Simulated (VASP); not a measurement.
# P (R-3m) in VASP: notebook

P is run at these levels: r2SCAN; tasks: single point.

All numbers are computed with VASP 6.6.1; they aren't measurements. Logs are shortened: lines on timing, memory, paths and dates and some standing lists are left out, and cuts for length are marked.

## (1) The cell of the first run

It takes space group R-3m (No. 166, trigonal). Conventional cell: a = 3.348 Å, b = 3.348 Å, c = 9.107 Å, α = 90.00°, β = 90.00°, γ = 120.00°. P (site symmetry 3m) has 6 P at 2.22 to 2.74 Å within 2.9 Å.

## (2) Single point, r2SCAN (strain -0.030 along x and y, -0.030 along z)

POSCAR

```
P
1.0
    1.6739534227      0.9664574592      3.0357896117
   -1.6739534227      0.9664574592      3.0357896117
    0.0000000000     -1.9329149184      3.0357896117
P
2
Direct
    0.2270802500      0.2270802500      0.2270802500
    0.7729197500      0.7729197500      0.7729197500
```

INCAR.step1

```
ALGO     = Normal         # electronic algorithm
EDIFF    = 1E-4           # SCF threshold, eV
ENCUT    = 520            # plane-wave cutoff, eV
GGA      = PE             # functional
ISMEAR   = 0              # smearing method
LASPH    = T              # aspherical terms in the spheres
LCHARG   = F              # write CHGCAR
LREAL    = F              # projectors in reciprocal space
LWAVE    = T              # write WAVECAR
NBANDS   = 12             # bands
NELM     = 60             # most SCF steps
PREC     = Accurate       # precision mode
SIGMA    = 0.15           # smearing width, eV
```

INCAR.step2

```
ALGO     = Normal         # electronic algorithm
EDIFF    = 1E-7           # SCF threshold, eV
ENCUT    = 520            # plane-wave cutoff, eV
ISIF     = 2              # what is computed and relaxed
ISMEAR   = 0              # smearing method
ISTART   = 1            
LASPH    = T              # aspherical terms in the spheres
LCHARG   = F              # write CHGCAR
LMIXTAU  = T            
LREAL    = F              # projectors in reciprocal space
LWAVE    = F              # write WAVECAR
METAGGA  = R2SCAN         # meta-GGA
NBANDS   = 12             # bands
NELM     = 60             # most SCF steps
PREC     = Accurate       # precision mode
SIGMA    = 0.15           # smearing width, eV
```

KPOINTS

```
k-points
0
Gamma
  18 18 18
```

Potentials or basis: VASP PAW PBE potentials, release 64 (P).

Command:

```console
> cat potpaw_PBE.64/P/POTCAR > POTCAR
> cp INCAR.step1 INCAR
> mpirun -np 1 vasp_std > vasp.out
> cp INCAR.step2 INCAR
> mpirun -np 1 vasp_std > vasp.out
```

OUTCAR:

```text
EDIFF = 1E-7
   ENCUT = 520
   ISIF = 2
   ISMEAR = 0
   ISTART = 1
   LASPH = T
   LREAL = F
   METAGGA = R2SCAN
   NELM = 60
   PREC = Accurate

 ion  position               nearest neighbor table
   1  0.227  0.227  0.227-   2 2.22   2 2.22   2 2.22   2 2.74   2 2.74   2 2.74
   2  0.773  0.773  0.773-   1 2.22   1 2.22   1 2.22   1 2.74   1 2.74   1 2.74

  LATTYP: Found a trigonal (rhomboedric) cell.
 ALAT       =     3.5989135372
 COS(alpha) =     0.5673129382

  Lattice vectors:

 A1 = (   1.6739534227,   0.9664574592,   3.0357896117)
 A2 = (  -1.6739534227,   0.9664574592,   3.0357896117)
 A3 = (   0.0000000000,  -1.9329149184,   3.0357896117)

Analysis of symmetry for initial positions (statically):
=====================================================================
 Subroutine PRICEL returns:
 Original cell was already a primitive cell.

 Routine SETGRP: Setting up the symmetry group for a
 trigonal (rhombohedral) supercell.

 Subroutine GETGRP returns: Found 12 space group operations
 (whereof 12 operations were pure point group operations)
 out of a pool of 12 trial point group operations.

The static configuration has the point symmetry D_3d.

Analysis of symmetry for dynamics (positions and initial velocities):
=====================================================================
 Subroutine PRICEL returns:
 Original cell was already a primitive cell.

 Routine SETGRP: Setting up the symmetry group for a
 trigonal (rhombohedral) supercell.

 Subroutine GETGRP returns: Found 12 space group operations
 (whereof 12 operations were pure point group operations)
 out of a pool of 12 trial point group operations.

The dynamic configuration has the point symmetry D_3d.

 Subroutine INISYM returns: Found 12 space group operations
 (whereof 12 operations are pure point group operations),
 and found     1 'primitive' translations

----------------------------------------------------------------------------------------

                                     Primitive cell

  volume of cell :      29.4679

  direct lattice vectors                    reciprocal lattice vectors
     1.673953423  0.966457459  3.035789612     0.298694093  0.172451115  0.109801197
    -1.673953423  0.966457459  3.035789612    -0.298694093  0.172451115  0.109801197
     0.000000000 -1.932914918  3.035789612     0.000000000 -0.344902230  0.109801197

  length of vectors
     3.598913537  3.598913537  3.598913537     0.361958356  0.361958356  0.361958356

  position of ions in fractional coordinates (direct lattice)
     0.227080250  0.227080250  0.227080250
     0.772919750  0.772919750  0.772919750

  ion indices of the primitive-cell ions
   primitive index   ion index
                 1           1
                 2           2

----------------------------------------------------------------------------------------

 KPOINTS: k-points

Automatic generation of k-mesh.
 Grid dimensions read from file:
 generate k-points for:   18   18   18

 Generating k-lattice:

  Cartesian coordinates                     Fractional coordinates (reciprocal lattice)
     0.016594116  0.009580618  0.006100067     0.055555556  0.000000000  0.000000000
    -0.016594116  0.009580618  0.006100067     0.000000000  0.055555556  0.000000000
     0.000000000 -0.019161235  0.006100067     0.000000000  0.000000000  0.055555556

  Length of vectors
     0.020108798  0.020108798  0.020108798

  Shift w.r.t. Gamma in fractional coordinates (k-lattice)
     0.000000000  0.000000000  0.000000000

 Subroutine IBZKPT returns following result:
 ===========================================

 Found    580 irreducible k-points:

 Following reciprocal coordinates:
            Coordinates               Weight
  0.000000  0.000000  0.000000      1.000000
  0.055556  0.000000 -0.000000      6.000000
  0.111111  0.000000 -0.000000      6.000000
  0.166667  0.000000 -0.000000      6.000000
  0.222222  0.000000  0.000000      6.000000
  0.277778  0.000000 -0.000000      6.000000
[... 16 lines left out ...]
[... 51 lines left out ...]
     12      19.6186      0.00000

 k-point     4 :       0.1667    0.0000   -0.0000
  band No.  band energies     occupation
      1      -7.5664      2.00000
      2       3.7081      2.00000
      3       6.3843      2.00000
      4       6.5796      2.00000
      5       8.7079      2.00000
      6      12.3111      0.00000
      7      12.8410      0.00000
      8      13.3627      0.00000
      9      15.0637      0.00000
     10      15.7523      0.00000
     11      16.4499      0.00000
     12      21.0040      0.00000

 k-point     5 :       0.2222    0.0000    0.0000
  band No.  band energies     occupation
      1      -7.1736      2.00000
      2       2.4060      2.00000
      3       6.2943      2.00000
      4       6.3800      2.00000
      5       9.0229      2.00000
      6      11.9905      0.00000
      7      12.3227      0.00000
      8      12.6345      0.00000
      9      16.0552      0.00000
     10      16.4330      0.00000
     11      16.4744      0.00000
     12      22.4946      0.00000
[... 228 lines left out ...]
      1      -5.0476      2.00000
      2      -1.6587      2.00000
      3       5.4223      2.00000
      4       6.6173      2.00000
      5       8.8725      2.00000
      6      10.4438      0.37838
      7      10.8107      0.00001
      8      12.0442      0.00000
      9      17.9579      0.00000
     10      19.7633      0.00000
     11      21.9982      0.00000
     12      24.0656      0.00000

 k-point    22 :      -0.3333    0.0556    0.0000
  band No.  band energies     occupation
      1      -5.7708      2.00000
      2      -0.5455      2.00000
      3       5.4923      2.00000
      4       6.7056      2.00000
      5       8.9017      2.00000
      6      10.7545      0.00014
      7      10.9563      0.00000
      8      12.2758      0.00000
      9      17.1834      0.00000
     10      18.3802      0.00000
     11      20.5993      0.00000
     12      24.9107      0.00000

 k-point    23 :      -0.2778    0.0556    0.0000
  band No.  band energies     occupation
      1      -6.4109      2.00000
      2       0.6565      2.00000
      3       5.6161      2.00000
      4       6.7630      2.00000
      5       8.8807      2.00000
      6      11.2379      0.00000
      7      11.2736      0.00000
      8      12.5133      0.00000
      9      16.6335      0.00000
     10      17.1455      0.00000
     11      19.1983      0.00000
     12      23.7611      0.00000

 k-point    24 :      -0.2222    0.0556   -0.0000
  band No.  band energies     occupation
      1      -6.9507      2.00000
      2       1.9137      2.00000
      3       5.7912      2.00000
      4       6.8114      2.00000
      5       8.7534      2.00000
      6      11.7197      0.00000
      7      11.8867      0.00000
      8      12.7476      0.00000
      9      15.8661      0.00000
     10      16.5703      0.00000
     11      17.9029      0.00000
     12      22.2521      0.00000

 [... further k-points ...]

------------------------ aborting loop because EDIFF is reached ----------------------------------------

  FORCE on cell =-STRESS in cart. coord.  units (eV):
  Direction    XX          YY          ZZ          XY          YZ          ZX
  --------------------------------------------------------------------------------------
  -------------------------------------------------------------------------------------
  Total        2.1861347      2.1861347      1.2304655     -0.0000000      0.0000000      0.0000000
  in kB      118.8607480    118.8607480     66.9007493     -0.0000000      0.0000000      0.0000000
  external PRESSURE =     101.5407484 kB  Pullay stress =       0.0000000 kB

 VOLUME and BASIS-vectors are now :
 -----------------------------------------------------------------------------
  energy-cutoff  :      520.00
  volume of cell :       29.47
      direct lattice vectors                 reciprocal lattice vectors
     1.673953423  0.966457459  3.035789612     0.298694093  0.172451115  0.109801197
    -1.673953423  0.966457459  3.035789612    -0.298694093  0.172451115  0.109801197
     0.000000000 -1.932914918  3.035789612     0.000000000 -0.344902230  0.109801197

 POSITION                                       TOTAL-FORCE (eV/Angst)
 -----------------------------------------------------------------------------------
      0.00000      0.00000      2.06810         0.000000      0.000000      0.603627
      0.00000      0.00000      7.03927         0.000000     -0.000000     -0.603627
 -----------------------------------------------------------------------------------
    total drift:                                0.000000     -0.000000     -0.000000

  FREE ENERGIE OF THE ION-ELECTRON SYSTEM (eV)
  ---------------------------------------------------
  free  energy   TOTEN  =       -17.6908856668 eV

  energy  without entropy=      -17.6868916566  energy(sigma->0) =      -17.68888866
```

Wall time 7.8 min (1 thread of Intel Xeon 6975P-C (Granite Rapids), shared host); peak memory 0.28 GiB.

Results:

| Item | Value |
| --- | --- |
| Free energy | -17.6909 eV |
| Pressure | 10.2 GPa |
| Largest force | 0.604 eV/Å |
| Band gap on the k mesh | zero (bands 5 and 6 overlap by 1.28 eV) |

Forces in eV/Å, atoms in the order of the input:
```
P    0.000  0.000  0.604
P    0.000  0.000 -0.604
```

Stress tensor (GPa, compression positive):
```
11.89  0.00  0.00
 0.00 11.89  0.00
 0.00  0.00  6.69
```

Levels at points of the mesh, in eV from the Fermi level:
```tsv
k point	band 1	band 2	band 3	band 4	band 5	band 6	band 7	band 8	band 9	band 10
(0.00, 0.00, 0.00)	-18.43	-3.76	-3.40	-3.40	-3.03	1.59	2.80	2.80	6.14	6.14
(0.50, 0.00, 0.00)	-14.48	-13.24	-4.52	-3.98	-1.01	0.08	0.38	0.44	9.20	10.90
(0.50, 0.50, 0.00)	-14.13	-11.21	-7.43	-6.31	-6.31	-0.29	7.19	8.68	9.36	9.92
(0.50, 0.50, 0.50)	-16.16	-12.21	-3.35	-3.35	-0.34	-0.34	0.76	2.95	9.78	9.90
```

Caveat: the cell differs from its parent crystal (strain -0.030 along x and y, -0.030 along z); the stress differs along the axes, from 7 to 12 GPa; the PAW data sets were made with another functional, which shifts forces and pressure a little.

## (3) Single point, r2SCAN (strain -0.030 along x and y, -0.015 along z)

POSCAR

```
P
1.0
    1.6739534227      0.9664574592      3.0827348119
   -1.6739534227      0.9664574592      3.0827348119
    0.0000000000     -1.9329149184      3.0827348119
P
2
Direct
    0.2270802500      0.2270802500      0.2270802500
    0.7729197500      0.7729197500      0.7729197500
```

INCAR.step1

```
SYSTEM = P
  ALGO = Normal
  EDIFF = 1E-4
  ENCUT = 520
  GGA = PE
  ISMEAR = 0
  LASPH = .True.
  LCHARG = .False.
  LREAL = .False.
  LWAVE = .True.
  NBANDS = 12
  NELM = 60
  PREC = Accurate
  SIGMA = 0.15
```

INCAR.step2

```
SYSTEM = P
  ALGO = Normal
  EDIFF = 1E-6
  ENCUT = 520
  ISIF = 2
  ISMEAR = 0
  ISTART = 1
  LASPH = .True.
  LCHARG = .False.
  LMIXTAU = .True.
  LREAL = .False.
  LWAVE = .False.
  METAGGA = R2SCAN
  NBANDS = 12
  NELM = 60
  PREC = Accurate
  SIGMA = 0.15
```

KPOINTS

```
k-points
0
Gamma
  18 18 18
  0 0 0
```

Potentials or basis: VASP PAW PBE potentials, release 64 (P).

Command:

```console
> cat potpaw_PBE.64/P/POTCAR > POTCAR
> cp INCAR.step1 INCAR
> mpirun -np 1 vasp_std > vasp.out
> cp INCAR.step2 INCAR
> mpirun -np 1 vasp_std > vasp.out
```

Wall time 7.2 min (1 thread of Intel Xeon 6975P-C (Granite Rapids), shared host); peak memory 0.28 GiB.

It converged, with:

```yaml
Free_energy: -17.7076 eV
Pressure: 8.8 GPa
Largest_force: 0.479 eV/Å
Band_gap_on_the_k_mesh: zero (bands 5 and 6 overlap by 1.06 eV)
```

Forces on the atoms (eV/Å):
```
P    0.000  0.000  0.479
P    0.000  0.000 -0.479
```

Stress tensor (GPa, compression positive):
```
10.69  0.00  0.00
 0.00 10.69  0.00
 0.00  0.00  5.00
```

Levels at points of the mesh, in eV from the Fermi level:
```
           k point  band 3  band 4  band 5  band 6  band 7  band 8
(0.00, 0.00, 0.00)   -3.31   -3.30   -3.30    1.63    2.80    2.80
(0.50, 0.00, 0.00)   -4.48   -4.05   -1.03    0.04    0.31    0.46
(0.50, 0.50, 0.00)   -7.38   -6.28   -6.16   -0.19    6.98    8.52
(0.50, 0.50, 0.50)   -3.23   -3.23   -0.21   -0.21    0.85    2.98
```

Caveat: the cell differs from its parent crystal (strain -0.030 along x and y, -0.015 along z); the stress differs along the axes, from 5 to 11 GPa; the PAW data sets were made with another functional, which shifts forces and pressure a little.

## (4) Single point, r2SCAN (strain -0.030 along x and y, +0.000 along z)

POSCAR

```
P
1.0
    1.6739534227      0.9664574592      3.1296800121
   -1.6739534227      0.9664574592      3.1296800121
    0.0000000000     -1.9329149184      3.1296800121
P
2
Direct
    0.2270802500      0.2270802500      0.2270802500
    0.7729197500      0.7729197500      0.7729197500
```

INCAR.step1

```
SYSTEM = P
PREC = Accurate ; ENCUT = 520
ISMEAR = 0 ; SIGMA = 0.15
LREAL = .FALSE. ; LASPH = .TRUE.
NELM = 60 ; NBANDS = 12
GGA = PE ; ALGO = Normal
EDIFF = 1E-4 ; LWAVE = .TRUE.
LCHARG = .FALSE.
```

INCAR.step2

```
SYSTEM = P
PREC = Accurate ; ENCUT = 520
EDIFF = 1E-6 ; ISMEAR = 0
SIGMA = 0.15 ; LREAL = .FALSE.
LASPH = .TRUE. ; NELM = 60
ALGO = Normal ; ISIF = 2
LWAVE = .FALSE. ; LCHARG = .FALSE.
METAGGA = R2SCAN ; LMIXTAU = .TRUE.
NBANDS = 12 ; ISTART = 1
```

KPOINTS

```
regular mesh
0
G
  18 18 18
  0 0 0
```

Command:

```console
> cat potpaw_PBE.64/P/POTCAR > POTCAR
> cp INCAR.step1 INCAR
> mpirun -np 1 vasp_std > vasp.out
> cp INCAR.step2 INCAR
> mpirun -np 1 vasp_std > vasp.out
```

It took 8.4 min on 1 thread of Intel Xeon 6975P-C (Granite Rapids), shared host; peak memory 0.28 GiB.

It converged, with:

* Free energy: -17.7198 eV
* Pressure: 7.5 GPa
* Largest force: 0.334 eV/Å
* Band gap on the k mesh: zero (bands 5 and 6 overlap by 1.19 eV)

Forces on the atoms (eV/Å):
```
P    0.000  0.000  0.334
P    0.000  0.000 -0.334
```

Stress tensor (GPa, compression positive):
```
9.49 0.00 0.00
0.00 9.49 0.00
0.00 0.00 3.45
```

Levels at points of the mesh, in eV from the Fermi level:
| k point | band 2 | band 3 | band 4 | band 5 | band 6 | band 7 | band 8 | band 9 |
| --- | --- | --- | --- | --- | --- | --- | --- | --- |
| (0.00, 0.00, 0.00) | -3.99 | -3.56 | -3.19 | -3.19 | 1.69 | 2.81 | 2.81 | 6.26 |
| (0.50, 0.00, 0.00) | -12.98 | -4.41 | -4.10 | -1.03 | 0.01 | 0.19 | 0.55 | 8.61 |
| (0.50, 0.50, 0.00) | -11.07 | -7.32 | -6.22 | -6.00 | -0.07 | 6.78 | 8.37 | 9.27 |
| (0.50, 0.50, 0.50) | -12.03 | -3.11 | -3.11 | -0.06 | -0.06 | 0.96 | 3.00 | 9.49 |

Caveat: the cell differs from its parent crystal (strain -0.030 along x and y, +0.000 along z); the stress differs along the axes, from 3 to 9 GPa; the PAW data sets were made with another functional, which shifts forces and pressure a little.

## (5) Single point, r2SCAN (strain -0.015 along x and y, -0.030 along z)

POSCAR

```
P
1.0
    1.6998393003      0.9814026776      3.0357896117
   -1.6998393003      0.9814026776      3.0357896117
    0.0000000000     -1.9628053552      3.0357896117
P
2
Direct
    0.2270802500      0.2270802500      0.2270802500
    0.7729197500      0.7729197500      0.7729197500
```

INCAR.step1

```
SYSTEM = P
PREC = Accurate
ENCUT = 520
ISMEAR = 0
SIGMA = 0.15
LREAL = .FALSE.
LASPH = .TRUE.
NELM = 60
NBANDS = 12
GGA = PE
ALGO = Normal
EDIFF = 1E-4
LWAVE = .TRUE.
LCHARG = .FALSE.
```

INCAR.step2

```
SYSTEM = P
PREC = Accurate
ENCUT = 520
EDIFF = 1E-6
ISMEAR = 0
SIGMA = 0.15
LREAL = .FALSE.
LASPH = .TRUE.
NELM = 60
ALGO = Normal
ISIF = 2
LWAVE = .FALSE.
LCHARG = .FALSE.
METAGGA = R2SCAN
LMIXTAU = .TRUE.
NBANDS = 12
ISTART = 1
```

KPOINTS

```
Automatic mesh
0
G
  18 18 18
  0 0 0
```

Command:

```console
> cat potpaw_PBE.64/P/POTCAR > POTCAR
> cp INCAR.step1 INCAR
> mpirun -np 1 vasp_std > vasp.out
> cp INCAR.step2 INCAR
> mpirun -np 1 vasp_std > vasp.out
```

It took 6.4 min on 1 thread of Intel Xeon 6975P-C (Granite Rapids), shared host; peak memory 0.28 GiB.

Results (log left out):

```
Free energy            : -17.7436 eV
Pressure               : 5.9 GPa
Largest force          : 0.439 eV/Å
Band gap on the k mesh : zero (bands 5 and 6 overlap by 1.18 eV)
```

Forces on the atoms (eV/Å):
```
P    0.000  0.000  0.439
P    0.000  0.000 -0.439
```

Stress tensor (GPa, compression positive):
```
6.53 0.00 0.00
0.00 6.53 0.00
0.00 0.00 4.66
```

Levels at points of the mesh, in eV from the Fermi level:
```csv
k point,band 2,band 3,band 4,band 5,band 6,band 7,band 8,band 9
"(0.00, 0.00, 0.00)",-3.52,-3.46,-3.46,-3.15,1.44,2.75,2.75,6.03
"(0.50, 0.00, 0.00)",-13.08,-4.45,-3.80,-0.93,0.00,0.34,0.45,9.43
"(0.50, 0.50, 0.00)",-11.01,-7.40,-6.26,-6.10,-0.17,6.97,8.40,9.31
"(0.50, 0.50, 0.50)",-11.95,-3.39,-3.39,-0.44,-0.44,0.38,2.65,9.70
```

Caveat: the cell differs from its parent crystal (strain -0.015 along x and y, -0.030 along z); the cell stands under pressure; the PAW data sets were made with another functional, which shifts forces and pressure a little.

## (6) Overview

```csv
cell,gap on the mesh (eV),pressure (GPa),largest force (eV/Å)
"a = 3.599 Å, angles 55.4°, 2 atoms",none,10.2,0.60
"a = 3.639 Å, angles 54.8°, 2 atoms",none,8.8,0.48
"a = 3.678 Å, angles 54.1°, 2 atoms",none,7.5,0.33
"a = 3.615 Å, angles 56.1°, 2 atoms",none,5.9,0.44
```

Alike in all rows: task single point; level r2SCAN; potentials or basis VASP PAW PBE potentials, release 64 (P); no spin polarisation; k mesh 18 × 18 × 18; cutoff (eV) 520; smearing gaussian 0.15 eV.

Caveats: the PAW data sets were made with another functional, which shifts forces and pressure a little; the stress differs along the axes, from 7 to 12 GPa (at least some runs); the stress differs along the axes, from 5 to 11 GPa (at least some runs); the stress differs along the axes, from 3 to 9 GPa (at least some runs); the cell stands under pressure (at least some runs).

Absolute energies hang on the potentials; compare differences alone.
